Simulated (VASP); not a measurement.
# HfN in VASP: further runs, part 2 of 2

VASP 6.6.1.

### 3 Single point, r2SCAN (strain +0.030 along x and y, +0.030 along z)

POSCAR reads:

```
HfN
1.0
    0.0000000000      2.3267700000      2.3267700000
    2.3267700000      0.0000000000      2.3267700000
    2.3267700000      2.3267700000      0.0000000000
Hf N
1 1
Direct
    0.0000000000      0.0000000000      0.0000000000
    0.5000000000      0.5000000000      0.5000000000
```

INCAR.step1 reads:

```
PREC     = Accurate       # precision mode
ENCUT    = 520            # plane-wave cutoff, eV
ISMEAR   = 0              # smearing method
SIGMA    = 0.15           # smearing width, eV
LREAL    = False          # projectors in reciprocal space
LASPH    = True           # aspherical terms in the spheres
NELM     = 100            # most SCF steps
NBANDS   = 14             # bands
GGA      = PE             # functional
ALGO     = Normal         # electronic algorithm
EDIFF    = 1E-4           # SCF threshold, eV
LWAVE    = True           # write WAVECAR
LCHARG   = False          # write CHGCAR
```

INCAR.step2 reads:

```
PREC     = Accurate       # precision mode
ENCUT    = 520            # plane-wave cutoff, eV
EDIFF    = 1E-6           # SCF threshold, eV
ISMEAR   = 0              # smearing method
SIGMA    = 0.15           # smearing width, eV
LREAL    = False          # projectors in reciprocal space
LASPH    = True           # aspherical terms in the spheres
NELM     = 100            # most SCF steps
ALGO     = Normal         # electronic algorithm
ISIF     = 2              # what is computed and relaxed
LWAVE    = False          # write WAVECAR
LCHARG   = False          # write CHGCAR
METAGGA  = R2SCAN         # meta-GGA
LMIXTAU  = True         
NBANDS   = 14             # bands
ISTART   = 1
```

KPOINTS reads:

```
Automatic mesh
0
Gamma
  18 18 18
```

Potentials or basis: VASP PAW PBE potentials, release 64 (Hf_pv, N).

Command:

```
$ cat potpaw_PBE.64/Hf_pv/POTCAR potpaw_PBE.64/N/POTCAR > POTCAR
$ cp INCAR.step1 INCAR
$ mpirun -np 1 vasp_std > vasp.out
$ cp INCAR.step2 INCAR
$ mpirun -np 1 vasp_std > vasp.out
```

OUTCAR:

```text
PREC = Accurate
   ENCUT = 520
   EDIFF = 1E-6
   ISMEAR = 0
   LREAL = False
   LASPH = True
   NELM = 100
   ISIF = 2
   METAGGA = R2SCAN
   ISTART = 1

 ion  position               nearest neighbor table
   1  0.000  0.000  0.000-   2 2.33   2 2.33   2 2.33   2 2.33   2 2.33   2 2.33
   2  0.500  0.500  0.500-   1 2.33   1 2.33   1 2.33   1 2.33   1 2.33   1 2.33

  LATTYP: Found a face centered cubic cell.
 ALAT       =     4.6535400000

  Lattice vectors:

 A1 = (   0.0000000000,   2.3267700000,   2.3267700000)
 A2 = (   2.3267700000,   0.0000000000,   2.3267700000)
 A3 = (   2.3267700000,   2.3267700000,   0.0000000000)

Analysis of symmetry for initial positions (statically):
=====================================================================
 Subroutine PRICEL returns:
 Original cell was already a primitive cell.

 Routine SETGRP: Setting up the symmetry group for a
 face centered cubic supercell.

 Subroutine GETGRP returns: Found 48 space group operations
 (whereof 48 operations were pure point group operations)
 out of a pool of 48 trial point group operations.

The static configuration has the point symmetry O_h .

Analysis of symmetry for dynamics (positions and initial velocities):
=====================================================================
 Subroutine PRICEL returns:
 Original cell was already a primitive cell.

 Routine SETGRP: Setting up the symmetry group for a
 face centered cubic supercell.

 Subroutine GETGRP returns: Found 48 space group operations
 (whereof 48 operations were pure point group operations)
 out of a pool of 48 trial point group operations.

The dynamic configuration has the point symmetry O_h .

 Subroutine INISYM returns: Found 48 space group operations
 (whereof 48 operations are pure point group operations),
 and found     1 'primitive' translations

----------------------------------------------------------------------------------------

                                     Primitive cell

  volume of cell :      25.1936

  direct lattice vectors                    reciprocal lattice vectors
     0.000000000  2.326770000  2.326770000    -0.214890170  0.214890170  0.214890170
     2.326770000  0.000000000  2.326770000     0.214890170 -0.214890170  0.214890170
     2.326770000  2.326770000  0.000000000     0.214890170  0.214890170 -0.214890170

  length of vectors
     3.290549691  3.290549691  3.290549691     0.372200692  0.372200692  0.372200692

  position of ions in fractional coordinates (direct lattice)
     0.000000000  0.000000000  0.000000000
     0.500000000  0.500000000  0.500000000

  ion indices of the primitive-cell ions
   primitive index   ion index
                 1           1
                 2           2

----------------------------------------------------------------------------------------

 KPOINTS: Automatic mesh

Automatic generation of k-mesh.
 Grid dimensions read from file:
 generate k-points for:   18   18   18

 Generating k-lattice:

  Cartesian coordinates                     Fractional coordinates (reciprocal lattice)
    -0.011938343  0.011938343  0.011938343     0.055555556  0.000000000  0.000000000
     0.011938343 -0.011938343  0.011938343     0.000000000  0.055555556  0.000000000
     0.011938343  0.011938343 -0.011938343     0.000000000  0.000000000  0.055555556

  Length of vectors
     0.020677816  0.020677816  0.020677816
[... 38 lines left out ...]
   total plane-waves  NPLWV =  13824
   dimension x,y,z NGX =    24 NGY =   24 NGZ =   24
   dimension x,y,z NGXF=    48 NGYF=   48 NGZF=   48
   ions per type =               1   1
   NGX,Y,Z   is equivalent  to a cutoff of  12.13, 12.13, 12.13 a.u.
   NGXF,Y,Z  is equivalent  to a cutoff of  24.25, 24.25, 24.25 a.u.
 SYSTEM =  unknown system
   PREC   = accura    normal or accurate (medium, high low for compatibility)
   ISTART =      1    job   : 0-new  1-cont  2-samecut
   ICHARG =      0    charge: 1-file 2-atom 10-const
   ISPIN  =      1    spin polarized calculation?
   LNONCOLLINEAR =      F non collinear calculations
   LSORBIT =      F    spin-orbit coupling
   LASPH  =      T    aspherical Exc in radial PAW
   ENCUT  =  520.0 eV  38.22 Ry    6.18 a.u.   6.12  6.12  6.12*2*pi/ulx,y,z
   NELM   =    100;   NELMIN=  2; NELMDL=  0     # of ELM steps
   EDIFF  = 0.1E-05   stopping-criterion for ELM
   LREAL  =      F    real-space projection
   EDIFFG = 0.1E-04   stopping-criterion for IOM
   NSW    =      0    number of steps for IOM
   IBRION =     -1    ionic relax: 0-MD 1-quasi-New 2-CG
   NFREE  =      0    steps in history (QN), initial steepest desc. (CG)
   ISIF   =      2    stress and relaxation
   ISYM   =      2    0-nonsym 1-usesym 2-fastsym
   POTIM  = 0.5000    time-step for ionic-motion
   TEBEG  =    0.0;   TEEND  =   0.0 temperature during run
   PSTRESS=    0.0 pullay stress
   NELECT =      15.0000    total number of electrons
   NUPDOWN=      -1.0000    fix difference up-down
   EMIN   =  10.00;   EMAX   =-10.00  energy-range for DOS
   EFERMI =   0.00;   METHOD = LEGACY
   ISMEAR =     0;   SIGMA  =   0.15  broadening in eV -4-tet -1-fermi 0-gaus
   EFERMI_NEDOS =   21; number of points for ismear=-14 and -15
   IALGO  =     38    algorithm
   IMIX   =      4    mixing-type and parameters
     AMIX     =   0.40;   BMIX     =  1.00
     AMIX_MAG =   1.60;   BMIX_MAG =  1.00
  volume/ion in A,a.u.               =      12.60        85.01
  Fermi-wavevector in a.u.,A,eV,Ry     =   1.377236  2.602599 25.807257  1.896780
  Thomas-Fermi vector in A             =   2.502408
   LORBIT       =      0    0 simple, 1 ext, 2 COOP (PROOUT), +10 PAW based schemes
   METAGGA = R2SCAN    functional components
   LHFCALC =     F    Hartree Fock is set to
   AEXX    =    0.0000 exact exchange contribution
   IVDW    =     0    specifies the selected vdW correction
   LEPSILON=     F    determine dielectric tensor
   LRPA    =     F    only Hartree local field effects (RPA)
 non-spin polarized calculation
 Gauss-broadening in eV      SIGMA  =   0.15
  energy-cutoff  :      520.00
  volume of cell :       25.19
 maximum number of plane-waves:       700
   NGX = 13   NGY = 13   NGZ = 13

 number of electron      14.9999998 magnetization

 Free energy of the ion-electron system (eV)
  ---------------------------------------------------
  ext. energy  EPLUGINS =         0.00000000
  ---------------------------------------------------
  free energy    TOTEN  =       -58.07355457 eV

  energy without entropy =      -58.06574919  energy(sigma->0) =      -58.06965188

 E-fermi :   7.7408     XC(G=0): -13.0488

 val. band max:        7.7245935269   @ k =  -0.1667   0.1667   0.0556
 cond. band min:       7.7945232600   @ k =  -0.3333   0.3889   0.1111
 fundamental gap:      0.0699297331
 Fermi energy:         7.7408036235

 k-point     1 :       0.0000    0.0000    0.0000
  band No.  band energies     occupation
      1     -25.1323      2.00000
      2     -25.1323      2.00000
      3     -25.1323      2.00000
      4     -10.4050      2.00000
      5       4.4541      2.00000
      6       4.4541      2.00000
      7       4.4541      2.00000
      8       7.4561      1.99274
      9       7.4561      1.99274
     10       7.4561      1.99274
     11       8.9896      0.00000
     12       9.5558      0.00000
     13       9.5558      0.00000
     14      17.5816      0.00000
[... 377 lines left out ...]
      1     -25.4703      2.00000
      2     -25.1851      2.00000
      3     -25.1535      2.00000
      4      -9.4248      2.00000
      5       1.2572      2.00000
      6       2.5634      2.00000
      7       2.8909      2.00000
      8       8.1158      0.00041
      9       8.6471      0.00000
     10       9.4137      0.00000
     11      11.2862      0.00000
     12      12.5129      0.00000
     13      12.9875      0.00000
     14      18.2964      0.00000

 [... further k-points ...]

------------------------ aborting loop because EDIFF is reached ----------------------------------------

  FORCE on cell =-STRESS in cart. coord.  units (eV):
  Direction    XX          YY          ZZ          XY          YZ          ZX
  --------------------------------------------------------------------------------------
  -------------------------------------------------------------------------------------
  Total       -3.4778048     -3.4778048     -3.4778048      0.0000000      0.0000000      0.0000000
  in kB     -221.1695931   -221.1695931   -221.1695931      0.0000000      0.0000000      0.0000000
  external PRESSURE =    -221.1695931 kB  Pullay stress =       0.0000000 kB

 VOLUME and BASIS-vectors are now :
 -----------------------------------------------------------------------------
  energy-cutoff  :      520.00
  volume of cell :       25.19
      direct lattice vectors                 reciprocal lattice vectors
     0.000000000  2.326770000  2.326770000    -0.214890170  0.214890170  0.214890170
     2.326770000  0.000000000  2.326770000     0.214890170 -0.214890170  0.214890170
     2.326770000  2.326770000  0.000000000     0.214890170  0.214890170 -0.214890170

 POSITION                                       TOTAL-FORCE (eV/Angst)
 -----------------------------------------------------------------------------------
      0.00000      0.00000      0.00000         0.000000      0.000000      0.000000
      2.32677      2.32677      2.32677        -0.000000     -0.000000     -0.000000
 -----------------------------------------------------------------------------------
    total drift:                                0.000000     -0.000000     -0.000000

  FREE ENERGIE OF THE ION-ELECTRON SYSTEM (eV)
  ---------------------------------------------------
  free  energy   TOTEN  =       -58.0735545742 eV

  energy  without entropy=      -58.0657491885  energy(sigma->0) =      -58.06965188
```

It took 4.1 min on 1 thread of Oxide Virtual Turin-like, shared host; peak memory 0.17 GiB.

Results:

| Property | Result |
| --- | --- |
| Free energy | -58.0736 eV |
| Pressure | -22.1 GPa |
| Band gap on the k mesh | zero (an odd number of electrons rules out a gap without spin polarisation) |

Levels at points of the mesh, in eV from the Fermi level:
| k point | band 5 | band 6 | band 7 | band 8 | band 9 | band 10 | band 11 | band 12 |
| --- | --- | --- | --- | --- | --- | --- | --- | --- |
| (0.00, 0.00, 0.00) | -3.29 | -3.29 | -3.29 | -0.28 | -0.28 | -0.28 | 1.25 | 1.81 |
| (0.50, 0.00, 0.00) | -8.80 | -6.18 | -6.18 | 3.00 | 3.35 | 3.35 | 4.16 | 8.05 |
| (0.50, 0.50, 0.00) | -5.87 | -4.04 | -4.04 | -3.49 | 3.69 | 4.82 | 4.90 | 4.90 |

Caveat: the cell differs from its parent crystal (strain +0.030 along x and y, +0.030 along z); the cell stands under tension; the PAW data sets were made with another functional, which shifts forces and pressure a little; spin-orbit coupling is left out, which moves the levels of the heavy elements; an odd number of electrons without spin polarisation forces a metal; a magnetic or distorted state may lie lower.

### 4 Single point, r2SCAN (strain -0.030 along x and y, -0.015 along z)

POSCAR reads:

```
HfN
1.0
    0.0000000000      2.1912300000      2.2251150000
    2.1912300000      0.0000000000      2.2251150000
    2.1912300000      2.1912300000      0.0000000000
Hf N
1 1
Direct
    0.0000000000      0.0000000000      0.0000000000
    0.5000000000      0.5000000000      0.5000000000
```

INCAR.step1 reads:

```
SYSTEM = HfN
ALGO = Normal
EDIFF = 1E-4
ENCUT = 520
GGA = PE
ISMEAR = 0
LASPH = .TRUE.
LCHARG = .FALSE.
LREAL = .FALSE.
LWAVE = .TRUE.
NBANDS = 14
NELM = 80
PREC = Accurate
SIGMA = 0.15
```

INCAR.step2 reads:

```
SYSTEM = HfN
ALGO = Normal
EDIFF = 1E-7
ENCUT = 520
ISIF = 2
ISMEAR = 0
ISTART = 1
LASPH = .TRUE.
LCHARG = .FALSE.
LMIXTAU = .TRUE.
LREAL = .FALSE.
LWAVE = .FALSE.
METAGGA = R2SCAN
NBANDS = 14
NELM = 80
PREC = Accurate
SIGMA = 0.15
```

KPOINTS reads:

```
k-points
0
G
  18 18 18
  0 0 0
```

Command:

```
$ cat potpaw_PBE.64/Hf_pv/POTCAR potpaw_PBE.64/N/POTCAR > POTCAR
$ cp INCAR.step1 INCAR
$ mpirun -np 1 vasp_std > vasp.out
$ cp INCAR.step2 INCAR
$ mpirun -np 1 vasp_std > vasp.out
```

Run time: 14 min. Hardware: 1 thread of Oxide Virtual Turin-like, shared host; peak memory 0.24 GiB.

Results (log left out):

```yaml
Free_energy: -58.1167 eV
Pressure: 24.5 GPa
Band_gap_on_the_k_mesh: zero (an odd number of electrons rules out a gap without spin polarisation)
```

Stress tensor (GPa, compression positive):
```
27.95  0.00  0.00
 0.00 27.95  0.00
 0.00  0.00 17.59
```

Levels at points of the mesh, in eV from the Fermi level:
| k point | band 6 | band 7 | band 8 | band 9 | band 10 | band 11 |
| --- | --- | --- | --- | --- | --- | --- |
| (0.00, 0.00, 0.00) | -3.48 | -3.48 | -0.50 | -0.31 | -0.31 | 1.97 |
| (0.50, 0.00, 0.00) | -7.06 | -7.05 | 3.77 | 4.14 | 4.27 | 5.05 |
| (0.50, 0.50, 0.00) | -4.22 | -4.10 | -4.10 | 4.56 | 6.18 | 6.18 |
| (0.50, 0.00, 0.50) | -4.26 | -4.23 | -4.13 | 4.55 | 6.06 | 6.31 |

Caveat: the cell differs from its parent crystal (strain -0.030 along x and y, -0.015 along z); the stress differs along the axes, from 18 to 28 GPa; the PAW data sets were made with another functional, which shifts forces and pressure a little; spin-orbit coupling is left out, which moves the levels of the heavy elements; an odd number of electrons without spin polarisation forces a metal; a magnetic or distorted state may lie lower.

### 5 Summary

```csv
cell,gap on the mesh (eV),pressure (GPa)
"a = 3.099 Å, angles 60.0°, 2 atoms",none,30.5
"a = 3.291 Å, angles 60.0°, 2 atoms",none,-22.1
"a = 3.123, b = 3.123, c = 3.099 Å, angles 60.3, 60.3, 59.5°, 2 atoms",none,24.5
```

Alike in all rows: task single point; level r2SCAN; potentials or basis VASP PAW PBE potentials, release 64 (Hf_pv, N); no spin polarisation; k mesh 18 × 18 × 18; cutoff (eV) 520; smearing gaussian 0.15 eV.

Caveats: the PAW data sets were made with another functional, which shifts forces and pressure a little; spin-orbit coupling is left out, which moves the levels of the heavy elements; an odd number of electrons without spin polarisation forces a metal; a magnetic or distorted state may lie lower; the cell stands under pressure (at least some runs); the cell stands under tension (at least some runs); the stress differs along the axes, from 18 to 28 GPa (at least some runs).

Absolute energies hang on the potentials; compare differences alone.

The gap in the log of VASP goes by the Fermi energy; the results here count the filled bands.